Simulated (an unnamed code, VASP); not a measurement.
Two plane-wave programs on Zr2SiC2

```
CELL_PARAMETERS angstrom
3.79006 0.00000 0.00000
-1.89503 3.28229 0.00000
0.00000 0.00000 6.67552
ATOMIC_POSITIONS crystal
Zr 0.33333 0.66667 0.25139
Zr 0.66667 0.33333 0.74861
Si 0.00000 0.00000 0.50000
C 0.00000 0.00000 0.79712
C 0.00000 0.00000 0.20288
```

Alike in both runs: functional PBE; k mesh 12 × 12 × 6; occupations gaussian, width 0.1 eV; no spin polarisation.

The unnamed code relaxed the structure, and its values are those at the end. VASP's run is a single point on that final structure, the one shown.

```csv
,VASP,unnamed code
version,VASP 6.6.1,unnamed code
potentials or method,"VASP PAW PBE potentials, release 64 (Zr_sv, Si, C)","scalar-relativistic, plane waves, PAW"
plane-wave cutoff (eV),520,420
valence electrons in the cell,36,36
```

|  | VASP | unnamed code | unnamed code less VASP |
| --- | --- | --- | --- |
| gap on the k mesh at the Fermi level (eV) | none | none | - |
| pressure (GPa) | 0.2 | 0.0 | -0.13 |
| rms of the force components (eV/Å) | 0.006 | 0.000 | -0.0053 |

A gap of «none» marks a metal or a gap that the smearing closes. With one functional, cell and mesh, what is left measures potentials, basis and numerics.

Cost of the runs:

|  | unnamed code | VASP |
| --- | --- | --- |
| wall time | 57 s | not given |
| run on | 1 thread | 1 core |
| processor | Arm Neoverse V2 | Intel Xeon Platinum 8259CL (Skylake/Cascade Lake) |
| launch command | `dft run input.yaml --threads 1 --pin off --max-ram 2560MiB --backend cpu --events-out ev --progress --plain --runs-dir out` | `mpirun -np 1 vasp_std > vasp.out` |

Each run was timed once on a shared host, so it is rough. The unnamed code's time covers its whole relaxation, of 6 steps. The unnamed code was a development build. These times show the scale of the cost.
